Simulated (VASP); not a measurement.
# Sn5H (P-43m) in VASP: single point with PBE

Aim: the single point of Sn5H with PBE.

Program: VASP 6.6.1. These are calculated values, not measurements. Logs are shortened: lines on timing, memory, paths and dates and some standing lists are left out, and cuts for length are marked.

### Step 1. The cell of the first run

The structure is cubic, space group P-43m (No. 215). The conventional cell has a = 5.728 Å, b = 5.728 Å, c = 5.728 Å, α = 90.00°, β = 90.00°, γ = 90.00°. Sn (site symmetry 3m) has 1 H at 2.07 Å within 2.7 Å. Within 3.8 Å of Sn (site symmetry -43m) lie 4 Sn at 2.89 Å. Within 2.7 Å of H (site symmetry -43m) lie 4 Sn at 2.07 Å.

The cell was generated, and may not be a known phase.

### Step 2. Single point, PBE

The input, INCAR:

```
ALGO     = Normal         # electronic algorithm
EDIFF    = 1E-6           # SCF threshold, eV
ENCUT    = 500            # plane-wave cutoff, eV
GGA      = PE             # functional
GGA_COMPAT= False        
ISIF     = 2              # what is computed and relaxed
ISMEAR   = 0              # smearing method
LASPH    = True           # aspherical terms in the spheres
LCHARG   = False          # write CHGCAR
LREAL    = False          # projectors in reciprocal space
LWAVE    = False          # write WAVECAR
NBANDS   = 44             # bands
NELM     = 120            # most SCF steps
PREC     = Accurate       # precision mode
SIGMA    = 0.2            # smearing width, eV
```

The input, KPOINTS:

```
k-points
0
Gamma
  3 3 3
```

The input, POSCAR:

```
Sn5H
1.0
    5.7279213337      0.0000000000      0.0000000000
    0.0000000000      5.7279213337      0.0000000000
    0.0000000000      0.0000000000      5.7279213337
Sn H
5 1
Direct
    0.7914411254      0.7914411254      0.7914411254
    0.2085588746      0.2085588746      0.7914411254
    0.2085588746      0.7914411254      0.2085588746
    0.7914411254      0.2085588746      0.2085588746
    0.5000000000      0.5000000000      0.5000000000
    0.0000000000      0.0000000000      0.0000000000
```

Potentials or basis: VASP PAW PBE potentials, release 64 (Sn_d, H).

Run with:

```sh
$ cat potpaw_PBE.64/Sn_d/POTCAR potpaw_PBE.64/H/POTCAR > POTCAR
$ mpirun -np 1 vasp_std > vasp.out
```

OUTCAR:

```text
EDIFF = 1E-6
   ENCUT = 500
   GGA = PE
   ISIF = 2
   ISMEAR = 0
   LASPH = True
   LREAL = False
   NELM = 120
   PREC = Accurate

 ion  position               nearest neighbor table
   1  0.791  0.791  0.791-   6 2.07   5 2.89   4 3.38   2 3.38   3 3.38
   2  0.209  0.209  0.791-   6 2.07   5 2.89   4 3.38   1 3.38   3 3.38
   3  0.209  0.791  0.209-   6 2.07   5 2.89   4 3.38   1 3.38   2 3.38
   4  0.791  0.209  0.209-   6 2.07   5 2.89   3 3.38   1 3.38   2 3.38
   5  0.500  0.500  0.500-   1 2.89   2 2.89   3 2.89   4 2.89
   6  0.000  0.000  0.000-   1 2.07   2 2.07   3 2.07   4 2.07

  LATTYP: Found a simple cubic cell.
 ALAT       =     5.7279213337

  Lattice vectors:

 A1 = (   5.7279213337,   0.0000000000,   0.0000000000)
 A2 = (   0.0000000000,   5.7279213337,   0.0000000000)
 A3 = (   0.0000000000,   0.0000000000,   5.7279213337)

Analysis of symmetry for initial positions (statically):
=====================================================================
 Subroutine PRICEL returns:
 Original cell was already a primitive cell.

 Routine SETGRP: Setting up the symmetry group for a
 simple cubic supercell.

 Subroutine GETGRP returns: Found 24 space group operations
 (whereof 24 operations were pure point group operations)
 out of a pool of 48 trial point group operations.

The static configuration has the point symmetry T_d .

Analysis of symmetry for dynamics (positions and initial velocities):
=====================================================================
 Subroutine PRICEL returns:
 Original cell was already a primitive cell.

 Routine SETGRP: Setting up the symmetry group for a
 simple cubic supercell.

 Subroutine GETGRP returns: Found 24 space group operations
 (whereof 24 operations were pure point group operations)
 out of a pool of 48 trial point group operations.

The dynamic configuration has the point symmetry T_d .

 Subroutine INISYM returns: Found 24 space group operations
 (whereof 24 operations are pure point group operations),
 and found     1 'primitive' translations

----------------------------------------------------------------------------------------

                                     Primitive cell

  volume of cell :     187.9278

[... 74 lines left out ...]
   NELM   =    120;   NELMIN=  2; NELMDL= -5     # of ELM steps
   EDIFF  = 0.1E-05   stopping-criterion for ELM
   LREAL  =      F    real-space projection
   EDIFFG = 0.1E-04   stopping-criterion for IOM
   NSW    =      0    number of steps for IOM
   IBRION =     -1    ionic relax: 0-MD 1-quasi-New 2-CG
   NFREE  =      0    steps in history (QN), initial steepest desc. (CG)
   ISIF   =      2    stress and relaxation
   ISYM   =      2    0-nonsym 1-usesym 2-fastsym
   POTIM  = 0.5000    time-step for ionic-motion
   TEBEG  =    0.0;   TEEND  =   0.0 temperature during run
   PSTRESS=    0.0 pullay stress
   NELECT =      71.0000    total number of electrons
   NUPDOWN=      -1.0000    fix difference up-down
   EMIN   =  10.00;   EMAX   =-10.00  energy-range for DOS
   EFERMI =   0.00;   METHOD = LEGACY
   ISMEAR =     0;   SIGMA  =   0.20  broadening in eV -4-tet -1-fermi 0-gaus
   EFERMI_NEDOS =   21; number of points for ismear=-14 and -15
   IALGO  =     38    algorithm
   IMIX   =      4    mixing-type and parameters
     AMIX     =   0.40;   BMIX     =  1.00
     AMIX_MAG =   1.60;   BMIX_MAG =  1.00
  volume/ion in A,a.u.               =      31.32       211.37
  Fermi-wavevector in a.u.,A,eV,Ry     =   1.183488  2.236468 19.056920  1.400644
  Thomas-Fermi vector in A             =   2.319721
   LORBIT       =      0    0 simple, 1 ext, 2 COOP (PROOUT), +10 PAW based schemes
   GGA     = PE    functional components
   LHFCALC =     F    Hartree Fock is set to
   AEXX    =    0.0000 exact exchange contribution
   IVDW    =     0    specifies the selected vdW correction
   LEPSILON=     F    determine dielectric tensor
   LRPA    =     F    only Hartree local field effects (RPA)
 non-spin polarized calculation
 Gauss-broadening in eV      SIGMA  =   0.20
  energy-cutoff  :      500.00
  volume of cell :      187.93
 maximum number of plane-waves:      4801
 NGX is ok and might be reduce to    42

 number of electron      71.0000001 magnetization

 Free energy of the ion-electron system (eV)
  ---------------------------------------------------
  ext. energy  EPLUGINS =         0.00000000
  ---------------------------------------------------
  free energy    TOTEN  =       -19.30181605 eV

  energy without entropy =      -19.22385064  energy(sigma->0) =      -19.26283334

 E-fermi :   4.9934     XC(G=0):  -8.8657

 val. band max:        4.9809704344   @ k =   0.3333   0.3333   0.0000
 cond. band min:       5.0463873675   @ k =   0.3333   0.0000   0.0000
 fundamental gap:      0.0654169332
 Fermi energy:         4.9933629811

 k-point     1 :       0.0000    0.0000    0.0000
  band No.  band energies     occupation
      1     -16.8703      2.00000
      2     -16.8703      2.00000
      3     -16.8703      2.00000
      4     -16.8278      2.00000
      5     -16.7963      2.00000
      6     -16.7963      2.00000
[... 177 lines left out ...]
     43       8.8754      0.00000
     44       9.5145      0.00000

------------------------ aborting loop because EDIFF is reached ----------------------------------------

  FORCE on cell =-STRESS in cart. coord.  units (eV):
  Direction    XX          YY          ZZ          XY          YZ          ZX
  --------------------------------------------------------------------------------------
  -------------------------------------------------------------------------------------
  Total       -0.8887663     -0.8887663     -0.8887663      0.0000000     -0.0000000      0.0000000
  in kB       -7.5771702     -7.5771702     -7.5771702      0.0000000     -0.0000000      0.0000000
  external PRESSURE =      -7.5771702 kB  Pullay stress =       0.0000000 kB

 VOLUME and BASIS-vectors are now :
 -----------------------------------------------------------------------------
  energy-cutoff  :      500.00
  volume of cell :      187.93
      direct lattice vectors                 reciprocal lattice vectors
     5.727921334  0.000000000  0.000000000     0.174583403  0.000000000  0.000000000
     0.000000000  5.727921334  0.000000000     0.000000000  0.174583403  0.000000000
     0.000000000  0.000000000  5.727921334     0.000000000  0.000000000  0.174583403

 POSITION                                       TOTAL-FORCE (eV/Angst)
 -----------------------------------------------------------------------------------
      4.53331      4.53331      4.53331        -0.006522     -0.006522     -0.006522
      1.19461      1.19461      4.53331         0.006522      0.006522     -0.006522
      1.19461      4.53331      1.19461         0.006522     -0.006522      0.006522
      4.53331      1.19461      1.19461        -0.006522      0.006522      0.006522
      2.86396      2.86396      2.86396        -0.000000      0.000000      0.000000
      0.00000      0.00000      0.00000        -0.000000      0.000000      0.000000
 -----------------------------------------------------------------------------------
    total drift:                               -0.000000     -0.000000     -0.000000

  FREE ENERGIE OF THE ION-ELECTRON SYSTEM (eV)
  ---------------------------------------------------
  free  energy   TOTEN  =       -19.3018160514 eV

  energy  without entropy=      -19.2238506371  energy(sigma->0) =      -19.26283334
```

OSZICAR:

```text
N       E                     dE             d eps       ncg     rms          rms(c)
DAV:   1     0.702767339360E+03    0.70277E+03   -0.33967E+04   368   0.220E+03
DAV:   2     0.837377978144E+02   -0.61903E+03   -0.60968E+03   352   0.590E+02
DAV:   3    -0.142490070150E+02   -0.97987E+02   -0.96768E+02   376   0.204E+02
DAV:   4    -0.195193336696E+02   -0.52703E+01   -0.52337E+01   392   0.513E+01
DAV:   5    -0.196854049611E+02   -0.16607E+00   -0.16599E+00   448   0.933E+00    0.385E+00
DAV:   6    -0.193391711105E+02    0.34623E+00   -0.50556E-01   432   0.473E+00    0.195E+00
DAV:   7    -0.192993399355E+02    0.39831E-01   -0.31666E-01   388   0.328E+00    0.540E-01
DAV:   8    -0.193014796832E+02   -0.21397E-02   -0.57953E-02   380   0.218E+00    0.236E-01
DAV:   9    -0.193017385811E+02   -0.25890E-03   -0.50055E-03   456   0.492E-01    0.960E-02
DAV:  10    -0.193018008545E+02   -0.62273E-04   -0.66509E-04   424   0.147E-01    0.435E-02
DAV:  11    -0.193018158575E+02   -0.15003E-04   -0.10338E-04   384   0.144E-01    0.113E-02
DAV:  12    -0.193018168778E+02   -0.10203E-05   -0.19598E-05   456   0.258E-02    0.553E-03
DAV:  13    -0.193018160514E+02    0.82636E-06   -0.42493E-06   348   0.205E-02
   1 F= -.19301816E+02 E0= -.19262833E+02  d E =-.779654E-01
```

It took 39 s on 1 thread of Intel Xeon 8481C, shared host; peak memory 0.25 GiB.

Results:

| Property | Result |
| --- | --- |
| Free energy | -19.3018 eV |
| Pressure | -0.8 GPa |
| Largest force | 0.011 eV/Å |
| Band gap on the k mesh | zero (an odd number of electrons rules out a gap without spin polarisation) |

Forces in eV/Å, atoms in the order of the input:
```
Sn  -0.007 -0.007 -0.007
Sn   0.007  0.007 -0.007
Sn   0.007 -0.007  0.007
Sn  -0.007  0.007  0.007
Sn   0.000  0.000  0.000
H    0.000  0.000  0.000
```

Caveat: the k points lie up to 0.37 Å⁻¹ apart, too coarse for converged energies and pressures of a metal; spin-orbit coupling is left out, which moves the levels of the heavy elements.

The gap in the log of VASP goes by the Fermi energy; the results here count the filled bands.